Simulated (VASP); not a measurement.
Here is a VASP 6.6.1 calculation.

The input INCAR:

```
SYSTEM = Rb3HS
PREC = Accurate ; ENCUT = 500
EDIFF = 1E-6 ; ISMEAR = 0
SIGMA = 0.05 ; LREAL = .FALSE.
LASPH = .TRUE. ; NELM = 120
ALGO = Normal ; ISIF = 2
LWAVE = .FALSE. ; LCHARG = .FALSE.
NBANDS = 25 ; GGA_COMPAT = .FALSE.
```

The input KPOINTS:

```
regular mesh
0
G
  4 4 4
  0 0 0
```

File POSCAR:

```
Rb3HS
1.0
    5.1238162129      0.0000000000      0.0000000000
    0.0000000000      5.1238162129      0.0000000000
    0.0000000000      0.0000000000      5.1238162129
S H Rb
1 1 3
Direct
    0.0000000000      0.0000000000      0.0000000000
    0.5000000000      0.5000000000      0.5000000000
    0.5000000000      0.5000000000      0.0000000000
    0.5000000000      0.0000000000      0.5000000000
    0.0000000000      0.5000000000      0.5000000000
```

Potentials or basis: VASP PAW LDA potentials, release 64 (S, H, Rb_sv).

Run with:

```bash
$ cat potpaw_LDA.64/S/POTCAR potpaw_LDA.64/H/POTCAR potpaw_LDA.64/Rb_sv/POTCAR > POTCAR
$ mpirun -np 1 vasp_std > vasp.out
```

Q: Estimate the pressure.

A: 0.2 GPa.

Q: What does it give for the band gap on the k mesh?

A: 2.26 eV (least direct gap 2.52 eV).

A k mesh can miss the band edges.

Run time: the LDA single point behind this (5 atoms in its input) took 28 s (wall time) on one MPI rank of Intel Xeon (Emerald Rapids). The host was shared, so the time is rough.
